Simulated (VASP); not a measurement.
Input of a VASP 6.6.1 run:

File INCAR:

```
SYSTEM = GaF
ALGO     = Normal         ! electronic algorithm
EDIFF    = 1E-6           ! SCF threshold, eV
ENCUT    = 600            ! plane-wave cutoff, eV
GGA      = PE             ! functional
GGA_COMPAT= .FALSE.      
ISIF     = 2              ! what is computed and relaxed
ISMEAR   = -1             ! smearing method
LASPH    = .TRUE.         ! aspherical terms in the spheres
LCHARG   = .TRUE.         ! write CHGCAR
LELF     = .TRUE.         ! ELF
LREAL    = .FALSE.        ! projectors in reciprocal space
LVHAR    = .TRUE.       
LWAVE    = .FALSE.        ! write WAVECAR
NBANDS   = 17             ! bands
NELM     = 120            ! most SCF steps
PREC     = Accurate       ! precision mode
SIGMA    = 0.05           ! smearing width, eV
```

The input KPOINTS:

```
k-points
0
G
  7 7 7
  0 0 0
```

Contents of POSCAR:

```
GaF
1.0
    0.0142312000      2.8462400000      2.8462400000
    2.8462400000      0.0142312000      2.8462400000
    2.8604712000      2.8604712000      0.0000000000
Ga F
1 1
Direct
    0.2500000000      0.2500000000      0.2500000000
    0.0000000000      0.0000000000      0.0000000000
```

Potentials or basis: VASP PAW PBE potentials, release 64 (Ga_d, F).

The run is started by

```console
$ cat potpaw_PBE.64/Ga_d/POTCAR potpaw_PBE.64/F/POTCAR > POTCAR
$ mpirun -np 1 vasp_std > vasp.out
```

What does it give for the band gap on the k mesh?

2.51 eV (least direct gap 2.55 eV).

What does it give for the pressure?

-0.2 GPa.

Forces on the atoms (eV/Å):
```
Ga   0.000  0.000  0.002
F    0.000  0.000 -0.002
```

A k mesh can miss the band edges.

Time and hardware: the PBE single point behind this (2 atoms in its input) took 39 s of wall time on one MPI rank of Intel Xeon 8481C. The host was shared with other jobs.
